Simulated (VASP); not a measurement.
# AlV3N4 (P-6m2) in VASP: single point with PBE

Aim: the single point of AlV3N4 with PBE.

Everything below comes from runs of VASP 6.6.1. Logs are shortened: lines on timing, memory, paths and dates and some standing lists are left out, and cuts for length are marked.

**1. The cell of the first run**

Symmetry: P-6m2, No. 187, hexagonal system. Conventional cell: a = 2.766 Å, b = 2.766 Å, c = 10.481 Å, α = 90.00°, β = 90.00°, γ = 120.00°. Within 2.8 Å of Al (site symmetry -6m2) lie 6 N at 2.05 Å and 2 V at 2.61 Å and 6 Al at 2.77 Å. V (site symmetry -6m2) has 6 N at 2.07 Å and 8 V at 2.63 to 2.77 Å within 2.8 Å. Within 2.8 Å of V (site symmetry 3m) lie 6 N at 2.07 Å and 1 Al at 2.61 Å and 7 V at 2.63 to 2.77 Å. Within 2.8 Å of N (site symmetry 3m) lie 6 V at 2.07 Å and 8 N at 2.64 to 2.77 Å. N (site symmetry 3m) has 3 Al at 2.05 Å and 3 V at 2.07 Å and 8 N at 2.57 to 2.77 Å within 2.8 Å.

**2. Single point, PBE**

INCAR

```
SYSTEM = AlV3N4
PREC = Accurate
ENCUT = 520
EDIFF = 1E-7
ISMEAR = 0
SIGMA = 0.1
LREAL = .False.
LASPH = .True.
NELM = 80
ALGO = Normal
ISIF = 2
LWAVE = .False.
LCHARG = .False.
GGA = PE
NBANDS = 41
```

KPOINTS

```
Automatic mesh
0
Gamma
  18 18 4
  0 0 0
```

POSCAR

```
AlV3N4
1.0
    2.7656819182      0.0000000000      0.0000000000
   -1.3828409591      2.3951508000      0.0000000000
    0.0000000000      0.0000000000     10.4809876437
Al V N
1 3 4
Direct
    0.6666666667      0.3333333333      0.5000000000
    0.6666666667      0.3333333333      0.0000000000
    0.6666666667      0.3333333333      0.2512445485
    0.6666666667      0.3333333333      0.7487554515
    0.3333333333      0.6666666667      0.1258258464
    0.3333333333      0.6666666667      0.3775338216
    0.3333333333      0.6666666667      0.6224661784
    0.3333333333      0.6666666667      0.8741741536
```

Potentials or basis: VASP PAW PBE potentials, release 64 (Al, V_sv, N).

On the command line:

```console
cat potpaw_PBE.64/Al/POTCAR potpaw_PBE.64/V_sv/POTCAR potpaw_PBE.64/N/POTCAR > POTCAR
mpirun -np 1 vasp_std > vasp.out
```

OUTCAR:

```text
SYSTEM = AlV3N4
   PREC = Accurate
   ENCUT = 520
   EDIFF = 1E-7
   ISMEAR = 0
   LREAL = .False.
   LASPH = .True.
   NELM = 80
   ISIF = 2
   GGA = PE

 ion  position               nearest neighbor table
   1  0.667  0.333  0.500-   6 2.05   7 2.05   6 2.05   7 2.05   6 2.05   7 2.05   3 2.61   4 2.61

   2  0.667  0.333  0.000-   5 2.07   8 2.07   5 2.07   8 2.07   5 2.07   8 2.07   3 2.63   4 2.63

   3  0.667  0.333  0.251-   5 2.07   5 2.07   5 2.07   6 2.07   6 2.07   6 2.07   1 2.61   2 2.63

   4  0.667  0.333  0.749-   8 2.07   8 2.07   8 2.07   7 2.07   7 2.07   7 2.07   1 2.61   2 2.63

   5  0.333  0.667  0.126-   3 2.07   3 2.07   3 2.07   2 2.07   2 2.07   2 2.07
   6  0.333  0.667  0.378-   1 2.05   1 2.05   1 2.05   3 2.07   3 2.07   3 2.07
   7  0.333  0.667  0.622-   1 2.05   1 2.05   1 2.05   4 2.07   4 2.07   4 2.07
   8  0.333  0.667  0.874-   4 2.07   4 2.07   4 2.07   2 2.07   2 2.07   2 2.07

  LATTYP: Found a hexagonal cell.
 ALAT       =     2.7656819182
 C/A-ratio  =     3.7896576518

  Lattice vectors:

 A1 = (   2.7656819182,   0.0000000000,   0.0000000000)
 A2 = (  -1.3828409591,   2.3951508000,   0.0000000000)
 A3 = (   0.0000000000,   0.0000000000,  10.4809876437)

Analysis of symmetry for initial positions (statically):
=====================================================================
 Subroutine PRICEL returns:
 Original cell was already a primitive cell.

 Routine SETGRP: Setting up the symmetry group for a
 hexagonal supercell.

 Subroutine GETGRP returns: Found 12 space group operations
 (whereof 12 operations were pure point group operations)
 out of a pool of 24 trial point group operations.

The static configuration has the point symmetry D_3h.

Analysis of symmetry for dynamics (positions and initial velocities):
=====================================================================
 Subroutine PRICEL returns:
 Original cell was already a primitive cell.

 Routine SETGRP: Setting up the symmetry group for a
 hexagonal supercell.

 Subroutine GETGRP returns: Found 12 space group operations
 (whereof 12 operations were pure point group operations)
 out of a pool of 24 trial point group operations.

The dynamic configuration has the point symmetry D_3h.

 Subroutine INISYM returns: Found 12 space group operations
[... 111 lines left out ...]
   EDIFFG = 0.1E-05   stopping-criterion for IOM
   NSW    =      0    number of steps for IOM
   IBRION =     -1    ionic relax: 0-MD 1-quasi-New 2-CG
   NFREE  =      0    steps in history (QN), initial steepest desc. (CG)
   ISIF   =      2    stress and relaxation
   ISYM   =      2    0-nonsym 1-usesym 2-fastsym
   POTIM  = 0.5000    time-step for ionic-motion
   TEBEG  =    0.0;   TEEND  =   0.0 temperature during run
   PSTRESS=    0.0 pullay stress
   NELECT =      62.0000    total number of electrons
   NUPDOWN=      -1.0000    fix difference up-down
   EMIN   =  10.00;   EMAX   =-10.00  energy-range for DOS
   EFERMI =   0.00;   METHOD = LEGACY
   ISMEAR =     0;   SIGMA  =   0.10  broadening in eV -4-tet -1-fermi 0-gaus
   EFERMI_NEDOS =   21; number of points for ismear=-14 and -15
   IALGO  =     38    algorithm
   IMIX   =      4    mixing-type and parameters
     AMIX     =   0.40;   BMIX     =  1.00
     AMIX_MAG =   1.60;   BMIX_MAG =  1.00
  volume/ion in A,a.u.               =       8.68        58.57
  Fermi-wavevector in a.u.,A,eV,Ry     =   1.576496  2.979146 33.815112  2.485341
  Thomas-Fermi vector in A             =   2.677321
   LORBIT       =      0    0 simple, 1 ext, 2 COOP (PROOUT), +10 PAW based schemes
   GGA     = PE    functional components
   LHFCALC =     F    Hartree Fock is set to
   AEXX    =    0.0000 exact exchange contribution
   IVDW    =     0    specifies the selected vdW correction
   LEPSILON=     F    determine dielectric tensor
   LRPA    =     F    only Hartree local field effects (RPA)
 non-spin polarized calculation
 Gauss-broadening in eV      SIGMA  =   0.10
  energy-cutoff  :      520.00
  volume of cell :       69.43
 maximum number of plane-waves:      1888
 NGX is ok and might be reduce to    24

 number of electron      62.0000010 magnetization

 Free energy of the ion-electron system (eV)
  ---------------------------------------------------
  ext. energy  EPLUGINS =         0.00000000
  ---------------------------------------------------
  free energy    TOTEN  =       -72.20821400 eV

  energy without entropy =      -72.20461482  energy(sigma->0) =      -72.20641441

 E-fermi :  11.1401     XC(G=0): -13.2706

 val. band max:       11.1313323449   @ k =   0.0556  -0.0000   0.0000
 cond. band min:      11.1411207339   @ k =   0.0556  -0.0000   0.2500
 fundamental gap:      0.0097883890
 Fermi energy:        11.1400808071

 k-point     1 :       0.0000    0.0000    0.0000
  band No.  band energies     occupation
      1     -53.6397      2.00000
      2     -53.6141      2.00000
      3     -53.5824      2.00000
      4     -27.8459      2.00000
      5     -27.6304      2.00000
      6     -27.3893      2.00000
[... 1045 lines left out ...]
     40      14.3780      0.00000
     41      14.3903      0.00000

 [... further k-points ...]

------------------------ aborting loop because EDIFF is reached ----------------------------------------

  FORCE on cell =-STRESS in cart. coord.  units (eV):
  Direction    XX          YY          ZZ          XY          YZ          ZX
  --------------------------------------------------------------------------------------
  -------------------------------------------------------------------------------------
  Total        0.2201614      0.2201614      0.2738602      0.0000000      0.0000000      0.0000000
  in kB        5.0805925      5.0805925      6.3197827      0.0000000      0.0000000      0.0000000
  external PRESSURE =       5.4936559 kB  Pullay stress =       0.0000000 kB

 VOLUME and BASIS-vectors are now :
 -----------------------------------------------------------------------------
  energy-cutoff  :      520.00
  volume of cell :       69.43
      direct lattice vectors                 reciprocal lattice vectors
     2.765681918  0.000000000  0.000000000     0.361574479  0.208755123  0.000000000
    -1.382840959  2.395150800  0.000000000     0.000000000  0.417510246  0.000000000
     0.000000000  0.000000000 10.480987644     0.000000000  0.000000000  0.095410856

 POSITION                                       TOTAL-FORCE (eV/Angst)
 -----------------------------------------------------------------------------------
      1.38284      0.79838      5.24049        -0.000000     -0.000000     -0.000000
      1.38284      0.79838      0.00000        -0.000000      0.000000     -0.000000
      1.38284      0.79838      2.63329         0.000000      0.000000      0.009338
      1.38284      0.79838      7.84770         0.000000      0.000000     -0.009338
     -0.00000      1.59677      1.31878         0.000000     -0.000000     -0.002351
     -0.00000      1.59677      3.95693         0.000000     -0.000000      0.047108
     -0.00000      1.59677      6.52406        -0.000000     -0.000000     -0.047108
     -0.00000      1.59677      9.16221        -0.000000     -0.000000      0.002351
 -----------------------------------------------------------------------------------
    total drift:                               -0.000000      0.000000      0.000000

  FREE ENERGIE OF THE ION-ELECTRON SYSTEM (eV)
  ---------------------------------------------------
  free  energy   TOTEN  =       -72.2082139964 eV

  energy  without entropy=      -72.2046148196  energy(sigma->0) =      -72.20641441
```

OSZICAR:

```text
N       E                     dE             d eps       ncg     rms          rms(c)
DAV:   1     0.842736520915E+03    0.84274E+03   -0.34948E+04  9158   0.169E+03
DAV:   2    -0.605706392442E+01   -0.84879E+03   -0.80868E+03  9434   0.540E+02
DAV:   3    -0.877663741916E+02   -0.81709E+02   -0.79832E+02 10269   0.159E+02
[... 10 lines left out ...]
DAV:  14    -0.722082320747E+02    0.46188E-04   -0.52712E-04 11089   0.166E-01    0.478E-02
DAV:  15    -0.722082140940E+02    0.17981E-04   -0.11535E-04 12513   0.788E-02    0.219E-02
DAV:  16    -0.722082146484E+02   -0.55446E-06   -0.22824E-05 11618   0.314E-02    0.743E-03
DAV:  17    -0.722082138794E+02    0.76901E-06   -0.31777E-06 11691   0.107E-02    0.309E-03
DAV:  18    -0.722082140652E+02   -0.18574E-06   -0.62868E-07  9011   0.473E-03    0.102E-03
DAV:  19    -0.722082139964E+02    0.68759E-07   -0.42292E-08  5217   0.156E-03
   1 F= -.72208214E+02 E0= -.72206414E+02  d E =-.359918E-02
```

stdout:

```text
POSCAR found type information on POSCAR AlV N
 POSCAR found :  3 types and       8 ions
 scaLAPACK will be used
 LDA part: xc-table for (Slater+PW92), standard interpolation
 POSCAR, INCAR and KPOINTS ok, starting setup
 FFT: planning ... GRIDC
 FFT: planning ... GRID_SOFT
 FFT: planning ... GRID
 WAVECAR not read
 entering main loop
```

Run time: 5.1 min. Hardware: 1 thread of Intel Xeon (Emerald Rapids), shared host; peak memory 0.38 GiB.

What came out:

| Property | Result |
| --- | --- |
| Free energy | -72.2082 eV |
| Pressure | 0.5 GPa |
| Largest force | 0.047 eV/Å |
| Band gap on the k mesh | zero (bands 31 and 32 overlap by 0.11 eV) |

Forces in eV/Å, atoms in the order of the input:
```
Al   0.000  0.000  0.000
V    0.000  0.000  0.000
V    0.000  0.000  0.009
V    0.000  0.000 -0.009
N    0.000  0.000 -0.002
N    0.000  0.000  0.047
N    0.000  0.000 -0.047
N    0.000  0.000  0.002
```

Caveat: the run has no spin polarisation. With open d or f shells a metallic result of PBE can be an artefact of self-interaction; +U or a hybrid may open a gap.
